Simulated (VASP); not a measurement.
# Nb (Im-3m) in VASP: a series of runs, part 2 of 2

VASP 6.6.1. The steps go on from the part before.

## 4. Electric field gradients, PBE (volume scaled by 0.96)

Contents of INCAR:

```
SYSTEM = Nb
PREC = Accurate
ENCUT = 520
EDIFF = 1E-8
ISMEAR = -1
SIGMA = 0.08
LREAL = .False.
LASPH = .True.
NELM = 80
ALGO = Normal
ISIF = 2
LWAVE = .False.
LCHARG = .False.
GGA = PE
LEFG = .True.
NBANDS = 12
```

Contents of KPOINTS:

```
regular mesh
0
Gamma
  16 16 16
  0 0 0
```

Contents of POSCAR:

```
Nb
1.0
   -1.6325457000      1.6325457000      1.6325457000
    1.6325457000     -1.6325457000      1.6325457000
    1.6325457000      1.6325457000     -1.6325457000
Nb
1
Direct
    0.0000000000      0.0000000000      0.0000000000
```

Potentials or basis: VASP PAW PBE potentials, release 64 (Nb_sv).

Started as:

```console
cat potpaw_PBE.64/Nb_sv/POTCAR > POTCAR
mpirun -np 1 vasp_std > vasp.out
```

OUTCAR:

```text
SYSTEM = Nb
   PREC = Accurate
   ENCUT = 520
   EDIFF = 1E-8
   ISMEAR = -1
   LREAL = .False.
   LASPH = .True.
   NELM = 80
   ISIF = 2
   GGA = PE

 ion  position               nearest neighbor table
   1  0.000  0.000  0.000-

  LATTYP: Found a body centered cubic cell.
 ALAT       =     3.2650914000

  Lattice vectors:

 A1 = (  -1.6325457000,   1.6325457000,   1.6325457000)
 A2 = (   1.6325457000,  -1.6325457000,   1.6325457000)
 A3 = (   1.6325457000,   1.6325457000,  -1.6325457000)

Analysis of symmetry for initial positions (statically):
=====================================================================
 Subroutine PRICEL returns:
 Original cell was already a primitive cell.

 Routine SETGRP: Setting up the symmetry group for a
 body centered cubic supercell.

 Subroutine GETGRP returns: Found 48 space group operations
 (whereof 48 operations were pure point group operations)
[... 540 lines left out ...]

 VOLUME and BASIS-vectors are now :
 -----------------------------------------------------------------------------
  energy-cutoff  :      520.00
  volume of cell :       17.40
      direct lattice vectors                 reciprocal lattice vectors
    -1.632545700  1.632545700  1.632545700     0.000000000  0.306270140  0.306270140
     1.632545700 -1.632545700  1.632545700     0.306270140  0.000000000  0.306270140
     1.632545700  1.632545700 -1.632545700     0.306270140  0.306270140  0.000000000

 POSITION                                       TOTAL-FORCE (eV/Angst)
 -----------------------------------------------------------------------------------
      0.00000      0.00000      0.00000        -0.000000      0.000000     -0.000000
 -----------------------------------------------------------------------------------
    total drift:                                0.000000      0.000000     -0.000000

  FREE ENERGIE OF THE ION-ELECTRON SYSTEM (eV)
  ---------------------------------------------------
  free  energy   TOTEN  =       -10.2173993655 eV

  energy  without entropy=      -10.1882676615  energy(sigma->0) =      -10.20283351

 Electric field gradients (V/A^2)
---------------------------------------------------------------------
 ion       V_xx      V_yy      V_zz      V_xy      V_xz      V_yz
---------------------------------------------------------------------
   1      -0.000     0.000    -0.000    -0.000    -0.000    -0.000
---------------------------------------------------------------------

 Electric field gradients after diagonalization (V/A^2)
 (convention: |V_zz| > |V_xx| > |V_yy|)
----------------------------------------------------------------------
 ion       V_xx      V_yy      V_zz     asymmetry (V_yy - V_xx)/ V_zz
----------------------------------------------------------------------
   1       0.000     0.000    -0.000       0.000
----------------------------------------------------------------------

           NMR quadrupolar parameters

 Cq : quadrupolar parameter    Cq=e*Q*V_zz/h
 eta: asymmetry parameters     (V_yy - V_xx)/ V_zz
 Q  : nuclear electric quadrupole moment in mb (millibarn)
----------------------------------------------------------------------
 ion       Cq(MHz)       eta       Q (mb)
----------------------------------------------------------------------
   1      -0.000       0.000       1.000
----------------------------------------------------------------------
```

OSZICAR:

```text
N       E                     dE             d eps       ncg     rms          rms(c)
DAV:   1     0.118481445974E+03    0.11848E+03   -0.73108E+03  3520   0.109E+03
DAV:   2    -0.593133330177E+01   -0.12441E+03   -0.11966E+03  3776   0.394E+02
DAV:   3    -0.103235275996E+02   -0.43922E+01   -0.41868E+01  4992   0.657E+01
DAV:   4    -0.105938882093E+02   -0.27036E+00   -0.26883E+00  4888   0.144E+01
DAV:   5    -0.106027917664E+02   -0.89036E-02   -0.89009E-02  5024   0.225E+00    0.748E+00
DAV:   6    -0.102504334384E+02    0.35236E+00   -0.54909E-01  5596   0.952E+00    0.267E+00
DAV:   7    -0.102113699461E+02    0.39063E-01   -0.17515E-01  5732   0.536E+00    0.948E-01
DAV:   8    -0.102173337035E+02   -0.59638E-02   -0.12803E-02  4120   0.151E+00    0.363E-02
DAV:   9    -0.102173886812E+02   -0.54978E-04   -0.99739E-04  5352   0.273E-01    0.460E-02
DAV:  10    -0.102174074612E+02   -0.18780E-04   -0.33427E-05  4168   0.748E-02    0.187E-02
DAV:  11    -0.102173999154E+02    0.75457E-05   -0.63884E-06  4620   0.435E-02    0.329E-03
DAV:  12    -0.102173995628E+02    0.35262E-06   -0.34054E-07  5548   0.652E-03    0.222E-03
DAV:  13    -0.102173993853E+02    0.17746E-06   -0.10273E-08  3276   0.138E-03    0.351E-04
DAV:  14    -0.102173993718E+02    0.13550E-07   -0.18584E-09  2452   0.731E-04    0.219E-04
DAV:  15    -0.102173993655E+02    0.62678E-08   -0.57652E-10  2260   0.344E-04
   1 F= -.10217399E+02 E0= -.10202834E+02  d E =-.291317E-01
```

Wall time 12 s (1 thread of Intel Xeon 6975P-C (Granite Rapids), shared host); peak memory 0.16 GiB.

Results:

* Free energy: -10.2174 eV
* Pressure: 7.2 GPa

Caveat: without QUAD_EFG the Cq values of the log hold for a quadrupole moment of 1 mb, not for the nuclei.

## 5. Electric field gradients, PBE (volume scaled by 0.98)

Contents of INCAR:

```
ALGO = Normal ; EDIFF = 1E-8
ENCUT = 520 ; GGA = PE
ISIF = 2 ; ISMEAR = -1
LASPH = T ; LCHARG = F
LEFG = T ; LREAL = F
LWAVE = F ; NBANDS = 12
NELM = 100 ; PREC = Accurate
SIGMA = 0.08
```

Contents of KPOINTS:

```
k-points
0
Gamma
  16 16 16
```

Contents of POSCAR:

```
Nb
1.0
   -1.6438049917      1.6438049917      1.6438049917
    1.6438049917     -1.6438049917      1.6438049917
    1.6438049917      1.6438049917     -1.6438049917
Nb
1
Direct
    0.0000000000      0.0000000000      0.0000000000
```

Potentials or basis: VASP PAW PBE potentials, release 64 (Nb_sv).

Started as:

```console
cat potpaw_PBE.64/Nb_sv/POTCAR > POTCAR
mpirun -np 1 vasp_std > vasp.out
```

OUTCAR:

```text
EDIFF = 1E-8
   ENCUT = 520
   GGA = PE
   ISIF = 2
   ISMEAR = -1
   LASPH = T
   LREAL = F
   NELM = 100
   PREC = Accurate

 ion  position               nearest neighbor table
   1  0.000  0.000  0.000-

  LATTYP: Found a body centered cubic cell.
 ALAT       =     3.2876099834

  Lattice vectors:

 A1 = (  -1.6438049917,   1.6438049917,   1.6438049917)
 A2 = (   1.6438049917,  -1.6438049917,   1.6438049917)
 A3 = (   1.6438049917,   1.6438049917,  -1.6438049917)

Analysis of symmetry for initial positions (statically):
=====================================================================
 Subroutine PRICEL returns:
 Original cell was already a primitive cell.

[... 543 lines left out ...]
  in kB       32.2878035     32.2878035     32.2878035      0.0000000      0.0000000     -0.0000000
  external PRESSURE =      32.2878035 kB  Pullay stress =       0.0000000 kB

 VOLUME and BASIS-vectors are now :
 -----------------------------------------------------------------------------
  energy-cutoff  :      520.00
  volume of cell :       17.77
      direct lattice vectors                 reciprocal lattice vectors
    -1.643804992  1.643804992  1.643804992     0.000000000  0.304172333  0.304172333
     1.643804992 -1.643804992  1.643804992     0.304172333  0.000000000  0.304172333
     1.643804992  1.643804992 -1.643804992     0.304172333  0.304172333  0.000000000

 POSITION                                       TOTAL-FORCE (eV/Angst)
 -----------------------------------------------------------------------------------
      0.00000      0.00000      0.00000        -0.000000     -0.000000     -0.000000
 -----------------------------------------------------------------------------------
    total drift:                                0.000000      0.000000      0.000000

  FREE ENERGIE OF THE ION-ELECTRON SYSTEM (eV)
  ---------------------------------------------------
  free  energy   TOTEN  =       -10.2293529504 eV

  energy  without entropy=      -10.1993148767  energy(sigma->0) =      -10.21433391

 Electric field gradients (V/A^2)
---------------------------------------------------------------------
 ion       V_xx      V_yy      V_zz      V_xy      V_xz      V_yz
---------------------------------------------------------------------
   1      -0.000     0.000    -0.000    -0.000    -0.000    -0.000
---------------------------------------------------------------------

 Electric field gradients after diagonalization (V/A^2)
 (convention: |V_zz| > |V_xx| > |V_yy|)
----------------------------------------------------------------------
 ion       V_xx      V_yy      V_zz     asymmetry (V_yy - V_xx)/ V_zz
----------------------------------------------------------------------
   1       0.000     0.000    -0.000       0.000
----------------------------------------------------------------------

           NMR quadrupolar parameters

 Cq : quadrupolar parameter    Cq=e*Q*V_zz/h
 eta: asymmetry parameters     (V_yy - V_xx)/ V_zz
 Q  : nuclear electric quadrupole moment in mb (millibarn)
----------------------------------------------------------------------
 ion       Cq(MHz)       eta       Q (mb)
----------------------------------------------------------------------
   1      -0.000       0.000       1.000
----------------------------------------------------------------------
```

stdout:

```text
POSCAR found type information on POSCAR Nb
 POSCAR found :  1 types and       1 ions
 scaLAPACK will be used
 LDA part: xc-table for (Slater+PW92), standard interpolation
 POSCAR, INCAR and KPOINTS ok, starting setup
 FFT: planning ... GRIDC
 FFT: planning ... GRID_SOFT
 FFT: planning ... GRID
 WAVECAR not read
 entering main loop
ion   1
```

Run time: 12 s. Hardware: 1 thread of Intel Xeon 6975P-C (Granite Rapids), shared host; peak memory 0.15 GiB.

What came out:

* Free energy: -10.2294 eV
* Pressure: 3.2 GPa

Caveat: without QUAD_EFG the Cq values of the log hold for a quadrupole moment of 1 mb, not for the nuclei.

## 6. Overview

| cell | k mesh | gap on the mesh (eV) | pressure (GPa) |
| --- | --- | --- | --- |
| a = 2.904 Å, angles 109.5°, 1 atom | 16 × 16 × 16, shifted | none | -6.2 |
| a = 2.828 Å, angles 109.5°, 1 atom | 16 × 16 × 16 | none | 7.2 |
| a = 2.847 Å, angles 109.5°, 1 atom | 16 × 16 × 16 | none | 3.2 |

Alike in all rows: task electric field gradients; level PBE; potentials or basis VASP PAW PBE potentials, release 64 (Nb_sv); no spin polarisation; cutoff (eV) 520; smearing fermi-dirac 0.08 eV.

Total energies depend on the potentials used, so only differences within one code and one set of settings carry meaning.
